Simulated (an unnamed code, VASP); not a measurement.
# One calculation of C, two programs

```
CELL_PARAMETERS angstrom
2.43726 0.00000 0.00000
-1.21863 2.11073 0.00000
0.00000 0.00000 3.50019
ATOMIC_POSITIONS crystal
C 0.33803 0.67606 0.00000
C 0.66197 0.32394 0.00000
```

Change from the starting cell: mode 6 frozen in at +0.020 Å, equal normal strain along x, y and z -0.0083.

Alike in both runs: task single point; functional PBEsol; dispersion D3(BJ); k mesh 21 × 21 × 12; occupations gaussian, width 0.15 eV; no spin polarisation.

```csv
,VASP,unnamed code
version,VASP 6.6.1,unnamed code
potentials or method,"VASP PAW PBE potentials, release 64 (C)","scalar-relativistic, plane waves, PAW"
plane-wave cutoff (eV),520,520
valence electrons in the cell,8,8
```

|  | VASP | unnamed code | unnamed code less VASP |
| --- | --- | --- | --- |
| gap on the k mesh at the Fermi level (eV) | none | none | - |
| pressure (GPa) | 8.9 | 8.1 | -0.70 |
| traceless stress, the component that is largest in VASP (GPa) | 10.00 | 9.52 | -0.489 |
| rms of the force components (eV/Å) | 1.418 | 1.416 | -0.0022 |

VASP's potentials were made for PBE, not for PBEsol, and the unnamed code warns of the same on its side. Atom by atom the forces differ by 0.002 eV/Å (rms over components). A gap of «none» marks a metal or a gap that the smearing closes.

Run times:

|  | VASP | unnamed code |
| --- | --- | --- |
| wall time | not given | 19 s |
| run on | 1 core | 1 thread |
| processor | Intel Xeon Platinum 8259CL (Skylake/Cascade Lake) | Arm Neoverse N1 |
| launch command | `mpirun -np 1 vasp_std > vasp.out` | `dft run input.yaml --threads 1 --pin off --max-ram 2048MiB --backend cpu --events-out ev --progress --plain --runs-dir out` |

Each time is that of a single run on a host shared with other jobs, which can slow it. A time includes anything else that the run computed. The unnamed code was a development build.
